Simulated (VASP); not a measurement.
Here is a VASP 6.6.1 calculation.

File INCAR:

```
SYSTEM = Ni
PREC = Accurate
ENCUT = 600
EDIFF = 1E-6
ISMEAR = -1
SIGMA = 0.05
LREAL = .False.
LASPH = .True.
NELM = 200
ALGO = Normal
ISIF = 2
LWAVE = .False.
LCHARG = .False.
ISPIN = 2
MAGMOM = 2
LORBIT = 11
LMAXMIX = 4
GGA = PS
NBANDS = 15
GGA_COMPAT = .False.
```

The input KPOINTS:

```
regular mesh
0
Gamma
  7 7 7
  0 0 0
```

Contents of POSCAR:

```
Ni
1.0
    0.0000000000      1.7295522613      1.7295522613
    1.7295522613      0.0000000000      1.7295522613
    1.7295522613      1.7295522613      0.0000000000
Ni
1
Direct
    0.0000000000      0.0000000000      0.0000000000
```

Potentials or basis: VASP PAW PBE potentials, release 64 (Ni).

Launch:

```bash
$ cat potpaw_PBE.64/Ni/POTCAR > POTCAR
$ mpirun -np 1 vasp_std > vasp.out
```

Problem. Predict the pressure.

Solution. -0.2 GPa.

Problem. Predict the net moment.

Solution. 0.44 μB per cell.

Caveat: the k points lie up to 0.45 Å⁻¹ apart; the PAW data sets were made with another functional, which shifts forces and pressure a little.

Run time: the PBEsol single point behind this took 17 s of wall time on one MPI rank of Intel Xeon 8481C. The host was shared, so the time is rough.
